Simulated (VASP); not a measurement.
Here is a VASP 6.6.1 calculation.

INCAR

```
ALGO = Normal
EDIFF = 1E-6
ENCUT = 500
GGA_COMPAT = False
ISIF = 2
ISMEAR = 1
LASPH = True
LCHARG = False
LREAL = False
LWAVE = False
NBANDS = 28
NELM = 120
PREC = Accurate
SIGMA = 0.05
```

The input KPOINTS:

```
k-points
0
Gamma
  4 4 4
```

Contents of POSCAR:

```
BaSr3
1.0
    0.0000000000      4.8750287800      4.8750287800
    4.8750287800      0.0000000000      4.8750287800
    4.8750287800      4.8750287800      0.0000000000
Ba Sr
1 3
Direct
    0.0000000000      0.0000000000      0.0000000000
    0.2500000000      0.2500000000      0.2500000000
    0.7500000000      0.7500000000      0.7500000000
    0.5000000000      0.5000000000      0.5000000000
```

Potentials or basis: VASP PAW LDA potentials, release 64 (Ba_sv, Sr_sv).

Run with:

```sh
$ cat potpaw_LDA.64/Ba_sv/POTCAR potpaw_LDA.64/Sr_sv/POTCAR > POTCAR
$ mpirun -np 1 vasp_std > vasp.out
```

Problem. What does it give for the band gap on the k mesh?

Solution. Zero (bands 20 and 21 overlap by 0.13 eV).

Problem. Estimate the pressure.

Solution. -1.7 GPa.

Caveat: spin-orbit coupling is left out, which moves the levels of the heavy elements.

The LDA single point behind this (4 atoms in its input) took 52 s on one MPI rank of Intel Xeon 8481C. The host was shared, so the time is rough.
